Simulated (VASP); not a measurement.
Wanted: the native input for a VASP 6.6.1 run.

```yaml
Task: single point
Functional: PBE
Potentials_or_basis: VASP PAW PBE potentials, release 64 (Ac, B)
Cutoff: 520 eV
k_mesh: 10 × 10 × 10
Occupations: gaussian, width 0.05 eV
Spin: no spin polarisation
Dipole_correction: no
k_mesh_for_the_DOS: 15 × 15 × 15
Occupations_for_the_DOS: tetrahedron
Further_INCAR_settings: ALGO = Fast; EDIFF = 1e-06; NBANDS = 14
```

The system is AcB.

```
Ac B
1.0
     4.09502    0.00000    0.00000
    -2.04751    3.54640    0.00000
     0.00000    0.00000    3.45518
Ac B
1 1
Cartesian
  0.0000 0.0000 0.0000
  2.0475 1.1821 1.7276
```

These files were run (other wordings do the same):

POSCAR

```
AcB
1.0
    4.0950249622      0.0000000000      0.0000000000
   -2.0475124811      3.5463956464      0.0000000000
    0.0000000000      0.0000000000      3.4551836005
Ac B
1 1
Direct
    0.0000000000      0.0000000000      0.0000000000
    0.6666666667      0.3333333333      0.5000000000
```

INCAR.step1

```
SYSTEM = AcB
PREC = Accurate
ENCUT = 520
EDIFF = 1E-6
ISMEAR = 0
SIGMA = 0.05
LREAL = .False.
LASPH = .True.
NELM = 100
ALGO = Fast
ISIF = 2
LWAVE = .False.
LCHARG = .True.
LMAXMIX = 6
GGA = PE
NBANDS = 14
```

KPOINTS.step1

```
Automatic mesh
0
Gamma
  10 10 10
  0 0 0
```

INCAR.step2

```
SYSTEM = AcB
PREC = Accurate
ENCUT = 520
EDIFF = 1E-6
ISMEAR = -5
SIGMA = 0.05
LREAL = .False.
LASPH = .True.
NELM = 100
ALGO = Fast
ISIF = 2
LWAVE = .False.
LCHARG = .False.
LMAXMIX = 6
GGA = PE
LORBIT = 11
NBANDS = 14
NEDOS = 2001
ICHARG = 11
```

KPOINTS.step2

```
Automatic mesh
0
Gamma
  15 15 15
  0 0 0
```

Potentials or basis: VASP PAW PBE potentials, release 64 (Ac, B).

The run is started by

```console
$ cat potpaw_PBE.64/Ac/POTCAR potpaw_PBE.64/B/POTCAR > POTCAR
$ cp INCAR.step1 INCAR
$ cp KPOINTS.step1 KPOINTS
$ mpirun -np 1 vasp_std > vasp.out
$ cp INCAR.step2 INCAR
$ cp KPOINTS.step2 KPOINTS
$ mpirun -np 1 vasp_std > vasp.out
```

Results of the run:

- Valence electrons inside the program's atomic spheres: Ac 8.38; B 1.60

It took 2.1 min on 1 thread of Intel(R) Xeon(R) 6975P-C (Granite Rapids) (shared host), peak memory 0.32 GiB.
